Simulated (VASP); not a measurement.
# Os in VASP: notebook

Runs on Os. Level: PBEsol. Tasks: electric field gradients.

All numbers are computed with VASP 6.6.1; they aren't measurements. Logs are shortened: lines on timing, memory, paths and dates and some standing lists are left out, and cuts for length are marked.

**1. The cell of the first run**

Symmetry: I4/mmm, No. 139, tetragonal system. The conventional cell has a = 2.751 Å, b = 2.751 Å, c = 4.007 Å, α = 90.00°, β = 90.00°, γ = 90.00°. Within 3.6 Å of Os (site symmetry 4/mmm) lie 12 Os at 2.75 to 2.79 Å.

**2. Electric field gradients, PBEsol (zz strain of +3 %)**

INCAR

```
SYSTEM = Os
  ALGO = Normal
  EDIFF = 1E-8
  ENCUT = 520
  GGA = PS
  GGA_COMPAT = .False.
  ISIF = 2
  ISMEAR = -1
  LASPH = .True.
  LCHARG = .False.
  LEFG = .True.
  LREAL = .False.
  LWAVE = .False.
  NBANDS = 10
  NELM = 120
  PREC = Accurate
  SIGMA = 0.05
```

KPOINTS

```
k-points
0
Gamma
  14 14 14
  0 0 0
```

POSCAR

```
Os
1.0
    0.0000000000      1.9450000000      2.0033500000
    1.9450000000      0.0000000000      2.0033500000
    1.9450000000      1.9450000000      0.0000000000
Os
1
Direct
    0.0000000000      0.0000000000      0.0000000000
```

Potentials or basis: VASP PAW PBE potentials, release 64 (Os).

Started as:

```console
$ cat potpaw_PBE.64/Os/POTCAR > POTCAR
$ mpirun -np 1 vasp_std > vasp.out
```

OUTCAR:

```text
SYSTEM = Os
   EDIFF = 1E-8
   ENCUT = 520
   GGA = PS
   ISIF = 2
   ISMEAR = -1
   LASPH = .True.
   LREAL = .False.
   NELM = 120
   PREC = Accurate

 ion  position               nearest neighbor table
   1  0.000  0.000  0.000-

  LATTYP: Found a body centered tetragonal cell.
 ALAT       =     2.7506453788
 C/A-ratio  =     1.4566399692

  Lattice vectors:

 A1 = (  -1.9450000000,   0.0000000000,   2.0033500000)
 A2 = (   1.9450000000,   0.0000000000,   2.0033500000)
 A3 = (   0.0000000000,   1.9450000000,  -2.0033500000)

Analysis of symmetry for initial positions (statically):
=====================================================================
 Subroutine PRICEL returns:
 Original cell was already a primitive cell.

 Routine SETGRP: Setting up the symmetry group for a
 body centered tetragonal supercell.

 Subroutine GETGRP returns: Found 16 space group operations
 (whereof 16 operations were pure point group operations)
 out of a pool of 16 trial point group operations.

The static configuration has the point symmetry D_4h.

Analysis of symmetry for dynamics (positions and initial velocities):
=====================================================================
 Subroutine PRICEL returns:
 Original cell was already a primitive cell.

 Routine SETGRP: Setting up the symmetry group for a
 body centered tetragonal supercell.

 Subroutine GETGRP returns: Found 16 space group operations
 (whereof 16 operations were pure point group operations)
 out of a pool of 16 trial point group operations.

The dynamic configuration has the point symmetry D_4h.

 Subroutine INISYM returns: Found 16 space group operations
 (whereof 16 operations are pure point group operations),
 and found     1 'primitive' translations

----------------------------------------------------------------------------------------

                                     Primitive cell

  volume of cell :      15.1574

  direct lattice vectors                    reciprocal lattice vectors
     0.000000000  1.945000000  2.003350000    -0.257069409  0.257069409  0.249581950
     1.945000000  0.000000000  2.003350000     0.257069409 -0.257069409  0.249581950
     1.945000000  1.945000000  0.000000000     0.257069409  0.257069409 -0.249581950

  length of vectors
     2.792209917  2.792209917  2.750645379     0.440976770  0.440976770  0.440976770

  position of ions in fractional coordinates (direct lattice)
     0.000000000  0.000000000  0.000000000

  ion indices of the primitive-cell ions
   primitive index   ion index
                 1           1

----------------------------------------------------------------------------------------

 KPOINTS: k-points

Automatic generation of k-mesh.
 Grid dimensions read from file:
 generate k-points for:   14   14   14

 Generating k-lattice:

  Cartesian coordinates                     Fractional coordinates (reciprocal lattice)
    -0.018362101  0.018362101  0.017827282     0.071428571  0.000000000  0.000000000
     0.018362101 -0.018362101  0.017827282     0.000000000  0.071428571  0.000000000
     0.018362101  0.018362101 -0.017827282     0.000000000  0.000000000  0.071428571

  Length of vectors
     0.031498341  0.031498341  0.031498341

  Shift w.r.t. Gamma in fractional coordinates (k-lattice)
     0.000000000  0.000000000  0.000000000

 Subroutine IBZKPT returns following result:
 ===========================================

 Found    244 irreducible k-points:

 Following reciprocal coordinates:
            Coordinates               Weight
  0.000000  0.000000  0.000000      1.000000
  0.071429  0.000000  0.000000      8.000000
  0.142857  0.000000  0.000000      8.000000
  0.214286  0.000000  0.000000      8.000000
  0.285714  0.000000  0.000000      8.000000
  0.357143  0.000000  0.000000      8.000000
[... 16 lines left out ...]
  0.214286  0.142857  0.000000      8.000000
  0.285714  0.142857  0.000000      8.000000
 [... further k-points ...]
   k-points           NKPTS =    244   k-points in BZ     NKDIM =    244   number of bands    NBANDS=     10
   number of dos      NEDOS =    301   number of ions     NIONS =      1
   total plane-waves  NPLWV =  11520
   dimension x,y,z NGX =    24 NGY =   24 NGZ =   20
   dimension x,y,z NGXF=    48 NGYF=   48 NGZF=   40
   ions per type =               1
   NGX,Y,Z   is equivalent  to a cutoff of  14.29, 14.29, 12.09 a.u.
   NGXF,Y,Z  is equivalent  to a cutoff of  28.58, 28.58, 24.18 a.u.
 SYSTEM =  Os
   PREC   = accura    normal or accurate (medium, high low for compatibility)
   ISTART =      0    job   : 0-new  1-cont  2-samecut
   ICHARG =      2    charge: 1-file 2-atom 10-const
   ISPIN  =      1    spin polarized calculation?
   LNONCOLLINEAR =      F non collinear calculations
   LSORBIT =      F    spin-orbit coupling
   LASPH  =      T    aspherical Exc in radial PAW
   ENCUT  =  520.0 eV  38.22 Ry    6.18 a.u.   5.19  5.19  5.11*2*pi/ulx,y,z
   NELM   =    120;   NELMIN=  2; NELMDL= -5     # of ELM steps
   EDIFF  = 0.1E-07   stopping-criterion for ELM
   LREAL  =      F    real-space projection
   EDIFFG = 0.1E-06   stopping-criterion for IOM
   NSW    =      0    number of steps for IOM
   IBRION =     -1    ionic relax: 0-MD 1-quasi-New 2-CG
   NFREE  =      0    steps in history (QN), initial steepest desc. (CG)
   ISIF   =      2    stress and relaxation
   ISYM   =      2    0-nonsym 1-usesym 2-fastsym
   POTIM  = 0.5000    time-step for ionic-motion
   TEBEG  =    0.0;   TEEND  =   0.0 temperature during run
   PSTRESS=    0.0 pullay stress
   NELECT =       8.0000    total number of electrons
   NUPDOWN=      -1.0000    fix difference up-down
   EMIN   =  10.00;   EMAX   =-10.00  energy-range for DOS
   EFERMI =   0.00;   METHOD = LEGACY
   ISMEAR =    -1;   SIGMA  =   0.05  broadening in eV -4-tet -1-fermi 0-gaus
   EFERMI_NEDOS =   21; number of points for ismear=-14 and -15
   IALGO  =     38    algorithm
   IMIX   =      4    mixing-type and parameters
     AMIX     =   0.40;   BMIX     =  1.00
     AMIX_MAG =   1.60;   BMIX_MAG =  1.00
  volume/ion in A,a.u.               =      15.16       102.29
  Fermi-wavevector in a.u.,A,eV,Ry     =   1.323009  2.500125 23.814998  1.750353
  Thomas-Fermi vector in A             =   2.452648
   LORBIT       =      0    0 simple, 1 ext, 2 COOP (PROOUT), +10 PAW based schemes
   GGA     = PS    functional components
   LHFCALC =     F    Hartree Fock is set to
   AEXX    =    0.0000 exact exchange contribution
   IVDW    =     0    specifies the selected vdW correction
   LEPSILON=     F    determine dielectric tensor
   LRPA    =     F    only Hartree local field effects (RPA)
 non-spin polarized calculation
  energy-cutoff  :      520.00
  volume of cell :       15.16
 maximum number of plane-waves:       420
 NGX is ok and might be reduce to    24

 number of electron       8.0000001 magnetization

 Free energy of the ion-electron system (eV)
  ---------------------------------------------------
  ext. energy  EPLUGINS =         0.00000000
  ---------------------------------------------------
  free energy    TOTEN  =       -11.97311754 eV

  energy without entropy =      -11.96306297  energy(sigma->0) =      -11.96809026

 E-fermi :   7.9818     XC(G=0): -13.6984

 val. band max:        7.9781881595   @ k =   0.3571   0.2857   0.0714
 cond. band min:       7.9969440896   @ k =  -0.2143   0.1429   0.0714
 fundamental gap:      0.0187559301
 Fermi energy:         7.9817651710

 k-point     1 :       0.0000    0.0000    0.0000
  band No.  band energies     occupation
      1      -2.1412      2.00000
      2       5.0834      2.00000
      3       5.4758      2.00000
      4       5.4758      2.00000
      5       7.7827      1.96334
      6       8.2898      0.00421
      7      22.3383      0.00000
      8      27.0635      0.00000
      9      27.9514      0.00000
     10      27.9514      0.00000

 k-point     2 :       0.0714    0.0000    0.0000
  band No.  band energies     occupation
      1      -1.9226      2.00000
      2       5.0872      2.00000
      3       5.4411      2.00000
      4       5.5729      2.00000
      5       7.7303      1.98700
      6       8.2124      0.01964
      7      22.7325      0.00000
      8      26.4794      0.00000
      9      27.7893      0.00000
     10      28.3334      0.00000

 k-point     3 :       0.1429    0.0000    0.0000
  band No.  band energies     occupation
      1      -1.3039      2.00000
      2       4.8981      2.00000
      3       5.5481      2.00000
      4       5.8056      2.00000
      5       7.6723      1.99591
      6       8.0671      0.30722
      7      23.7106      0.00000
      8      24.7323      0.00000
      9      28.7710      0.00000
     10      29.4208      0.00000

 k-point     4 :       0.2143    0.0000    0.0000
  band No.  band energies     occupation
      1      -0.4221      2.00000
      2       4.6913      2.00000
      3       5.6301      2.00000
      4       5.9729      2.00000
      5       7.8786      1.77474
      6       8.1100      0.14287
      7      22.7490      0.00000
      8      24.8880      0.00000
      9      30.3555      0.00000
     10      31.0200      0.00000
[... 222 lines left out ...]
 k-point    22 :       0.1429    0.1429    0.0000
  band No.  band energies     occupation
      1      -1.0614      2.00000
      2       4.3192      2.00000
      3       6.1418      2.00000
      4       6.1418      2.00000
      5       6.8148      2.00000
      6       8.6047      0.00001
      7      24.2658      0.00000
      8      25.9921      0.00000
      9      28.0493      0.00000
     10      28.0493      0.00000

 k-point    23 :       0.2143    0.1429    0.0000
  band No.  band energies     occupation
      1      -0.3921      2.00000
      2       4.0178      2.00000
      3       6.0500      2.00000
      4       6.4639      2.00000
      5       6.9212      2.00000
      6       8.7619      0.00000
      7      24.9452      0.00000
      8      25.3588      0.00000
      9      28.0664      0.00000
     10      28.5009      0.00000

 k-point    24 :       0.2857    0.1429    0.0000
  band No.  band energies     occupation
      1       0.4809      2.00000
      2       3.8703      2.00000
      3       5.5061      2.00000
      4       6.6136      2.00000
      5       7.7619      1.97569
      6       9.0802      0.00000
      7      23.1133      0.00000
      8      25.8693      0.00000
      9      28.0460      0.00000
     10      28.6400      0.00000

 [... further k-points ...]

------------------------ aborting loop because EDIFF is reached ----------------------------------------

  FORCE on cell =-STRESS in cart. coord.  units (eV):
  Direction    XX          YY          ZZ          XY          YZ          ZX
  --------------------------------------------------------------------------------------
  -------------------------------------------------------------------------------------
  Total       -2.4900658     -2.4900658     -3.2329623      0.0000000     -0.0000000      0.0000000
  in kB     -263.2057441   -263.2057441   -341.7316332      0.0000000     -0.0000000      0.0000000
  external PRESSURE =    -289.3810405 kB  Pullay stress =       0.0000000 kB

 VOLUME and BASIS-vectors are now :
 -----------------------------------------------------------------------------
  energy-cutoff  :      520.00
  volume of cell :       15.16
      direct lattice vectors                 reciprocal lattice vectors
     0.000000000  1.945000000  2.003350000    -0.257069409  0.257069409  0.249581950
     1.945000000  0.000000000  2.003350000     0.257069409 -0.257069409  0.249581950
     1.945000000  1.945000000  0.000000000     0.257069409  0.257069409 -0.249581950

 POSITION                                       TOTAL-FORCE (eV/Angst)
 -----------------------------------------------------------------------------------
      0.00000      0.00000      0.00000         0.000000      0.000000     -0.000000
 -----------------------------------------------------------------------------------
    total drift:                                0.000000      0.000000     -0.000000

  FREE ENERGIE OF THE ION-ELECTRON SYSTEM (eV)
  ---------------------------------------------------
  free  energy   TOTEN  =       -11.9731175431 eV

  energy  without entropy=      -11.9630629744  energy(sigma->0) =      -11.96809026

 Electric field gradients (V/A^2)
---------------------------------------------------------------------
 ion       V_xx      V_yy      V_zz      V_xy      V_xz      V_yz
---------------------------------------------------------------------
   1      -4.227    -4.227     8.454     0.000    -0.000    -0.000
---------------------------------------------------------------------

 Electric field gradients after diagonalization (V/A^2)
 (convention: |V_zz| > |V_xx| > |V_yy|)
----------------------------------------------------------------------
 ion       V_xx      V_yy      V_zz     asymmetry (V_yy - V_xx)/ V_zz
----------------------------------------------------------------------
   1      -4.227    -4.227     8.454       0.000
----------------------------------------------------------------------

           NMR quadrupolar parameters

 Cq : quadrupolar parameter    Cq=e*Q*V_zz/h
 eta: asymmetry parameters     (V_yy - V_xx)/ V_zz
 Q  : nuclear electric quadrupole moment in mb (millibarn)
----------------------------------------------------------------------
 ion       Cq(MHz)       eta       Q (mb)
----------------------------------------------------------------------
   1       0.020       0.000       1.000
----------------------------------------------------------------------
```

It used 43 s of CPU time on 1 thread of Intel Xeon 8481C, with other jobs on the host.

What came out:

| Property | Result |
| --- | --- |
| Free energy | -11.9731 eV |
| Pressure | -28.9 GPa |
| Band gap on the k mesh | zero (bands 4 and 5 overlap by 3.58 eV) |
| Largest electric field gradient by atom | Os +8.5 V/Å² |

Stress tensor (GPa, compression positive):
```
-26.32   0.00   0.00
  0.00 -26.32   0.00
  0.00   0.00 -34.17
```

Levels at points of the mesh, in eV from the Fermi level:
```csv
k point,band 1,band 2,band 3,band 4,band 5,band 6,band 7,band 8,band 9
"(0.00, 0.00, 0.00)",-10.12,-2.90,-2.51,-2.51,-0.20,0.31,14.36,19.08,19.97
"(0.50, 0.00, 0.00)",-6.99,-2.97,-2.57,-0.17,2.08,2.30,8.04,13.83,19.37
"(0.50, 0.50, 0.00)",-6.81,-6.10,1.82,2.18,2.77,2.77,10.52,12.12,12.12
"(0.50, 0.00, 0.50)",-6.78,-6.12,2.13,2.41,2.60,3.00,11.27,11.45,11.77
```

Electric field gradients, principal values (V/Å²):
```tsv
atom	least	middle	greatest (by size)
1 Os	-4.227	-4.227	8.454
```

Caveat: the cell differs from its parent crystal (zz strain of +3 %); the stress differs along the axes, from -34 to -26 GPa; without QUAD_EFG the Cq values of the log hold for a quadrupole moment of 1 mb, not for the nuclei; the PAW data sets were made with another functional, which shifts forces and pressure a little; spin-orbit coupling is left out, which moves the levels of the heavy elements.

(Continued in part 2 of 2.)
